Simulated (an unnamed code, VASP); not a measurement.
# PdPtSe4: VASP beside the unnamed code

```
Pd Pt Se
1.0
     3.79321    0.00000    0.00000
    -1.89660    3.28501    0.00000
     0.00000    0.00000   10.30540
Pd Pt Se
1 1 4
Direct
  0.00000 0.00000 0.50000
  0.00000 0.00000 0.00000
  0.33333 0.66667 0.12518
  0.33333 0.66667 0.62470
  0.66667 0.33333 0.37530
  0.66667 0.33333 0.87482
```

Alike in both runs: task relaxation of cell and atoms; functional PBE; k mesh 12 × 12 × 4; occupations fermi-dirac, width 0.15 eV; no spin polarisation.

|  | VASP | unnamed code |
| --- | --- | --- |
| version | VASP 6.6.1 | unnamed code |
| potentials or method | VASP PAW PBE potentials, release 64 (Pd, Pt, Se) | scalar-relativistic, plane waves, PAW |
| plane-wave cutoff (eV) | 500 | 420 |
| valence electrons in the cell | 44 | 100 |

|  | VASP | unnamed code | unnamed code less VASP |
| --- | --- | --- | --- |
| gap on the k mesh at the Fermi level, each at its own relaxed structure (eV) | none | none | - |
| relaxed volume (Å³/atom) | 21.20 | 21.25 | +0.052 |
| relaxed length of the cell vector where the two differ most in proportion (Å) | 10.193 | 10.220 | +0.0273 |

A gap of «none» marks a metal or a gap that the smearing closes. VASP's potentials hold 44 valence electrons a cell and the unnamed code's 100, so a difference there can come from the potentials and not from the codes.

Spin-orbit coupling is off throughout.

Run times:

- unnamed code: 195 s of wall time on 1 thread of an Arm Neoverse V1, started by `dft run input.yaml --threads 1 --pin off --max-ram 2560MiB --backend cpu --events-out ev --progress --plain --runs-dir out`.

Each time is that of a single run on a shared host, so it is rough. The unnamed code's time covers its whole relaxation, of 6 steps. The unnamed code was a development build. These times show the scale of the cost.
